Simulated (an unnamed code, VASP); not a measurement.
# One calculation of ZrC, two programs

```
CELL_PARAMETERS angstrom
0.00000 2.36500 2.36500
2.36500 0.00000 2.36500
2.36500 2.36500 0.00000
ATOMIC_POSITIONS crystal
Zr 0.50000 0.50000 0.50000
C 0.00000 0.00000 0.00000
```

Alike in both runs: task relaxation of cell and atoms; functional BLYP; dispersion D4; k mesh 10 × 10 × 10; occupations fermi-dirac, width 0.05 eV; no spin polarisation.

|  | VASP | unnamed code |
| --- | --- | --- |
| version | VASP 6.6.1 | unnamed code |
| potentials or method | VASP PAW PBE potentials, release 64 (Zr_sv, C) | unnamed-code PAW |
| plane-wave cutoff (eV) | 600 | 420 |
| valence electrons in the cell | 16 | 16 |

The unnamed code gave:

- gap on the k mesh at the Fermi level, each at its own relaxed structure (eV): none
- relaxed volume (Å³/atom): 13.10
- relaxed length of the cell vector where the two differ most in proportion (Å): 3.333

Problem. What did VASP give for the same quantities?

Solution. gap on the k mesh at the Fermi level, each at its own relaxed structure (eV): none; relaxed volume (Å³/atom): 13.13; relaxed length of the cell vector where the two differ most in proportion (Å): 3.336.

VASP's potentials were made for PBE, not for BLYP. A gap of «none» marks a metal or a gap that the smearing closes.

Noted on the unnamed code's run: the plane-wave basis is chosen anew once the cell has moved, so the energies of steps on either side of that aren't comparable.

Cost of the runs:

|  | VASP | unnamed code |
| --- | --- | --- |
| wall time | not given | 4 s |
| run on | 1 core | 2 threads |
| processor | Intel Xeon 8259CL | Arm Neoverse V2 |
| launch command | `mpirun -np 1 vasp_std > vasp.out` | `dft run input.yaml --threads 2 --pin off --max-ram 5120MiB --backend cpu --events-out ev --progress --plain --runs-dir out` |

Each run was timed once on a shared host, so it is rough. The unnamed code's time covers its whole relaxation, of 6 steps. The unnamed code was a development build.
